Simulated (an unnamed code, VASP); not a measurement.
## Two plane-wave programs on MgCd3Te4

```
Mg Cd Te
1.0
     6.59115    0.00000    0.00000
     0.00000    6.59115    0.00000
     0.00000    0.00000    6.59115
Mg Cd Te
1 3 4
Direct
  0.50000 0.50000 0.50000
  0.00000 0.00000 0.50000
  0.00000 0.50000 0.00000
  0.50000 0.00000 0.00000
  0.74729 0.74729 0.74729
  0.74729 0.25271 0.25271
  0.25271 0.74729 0.25271
  0.25271 0.25271 0.74729
```

Alike in both runs: functional PBE; k mesh 4 × 4 × 4; occupations gaussian, width 0.02 eV; no spin polarisation.

The unnamed code relaxed the structure, and its values are those at the end. VASP's run is a single point on that final structure, the one shown.

|  | VASP | unnamed code |
| --- | --- | --- |
| version | VASP 6.6.1 | unnamed code |
| potentials or method | VASP PAW PBE potentials, release 64 (Mg, Cd, Te) | scalar-relativistic, plane waves, PAW |
| plane-wave cutoff (eV) | 520 | 420 |
| valence electrons in the cell | 62 | 134 |

The unnamed code gave:

| Property | Result |
| --- | --- |
| gap on the k mesh at the Fermi level (eV) | 1.00 |
| least direct gap on the mesh (eV) | 1.00 |
| pressure (GPa) | 0.0 |
| rms of the force components (eV/Å) | 0.002 |

Which values does VASP return?

gap on the k mesh at the Fermi level (eV): 1.00; least direct gap on the mesh (eV): 1.00; pressure (GPa): 0.1; rms of the force components (eV/Å): 0.009.

The functional is the same, so the differences come from potentials, cutoffs and numerics. VASP's potentials hold 62 valence electrons a cell and the unnamed code's 134, so a difference there can come from the potentials and not from the codes.

Neither program's run includes spin-orbit coupling.

Time and hardware:

- unnamed code: 68 s of wall time on 1 thread of an Intel Xeon Platinum 8375C (Ice Lake), started by `dft run input.yaml --threads 1 --pin off --max-ram 2560MiB --backend cpu --events-out ev --progress --plain --runs-dir out`.

Each time is that of a single run on a shared host, so it is rough. The unnamed code's time covers its whole relaxation, of 4 steps. The unnamed code was a development build. These times show the scale of the cost.
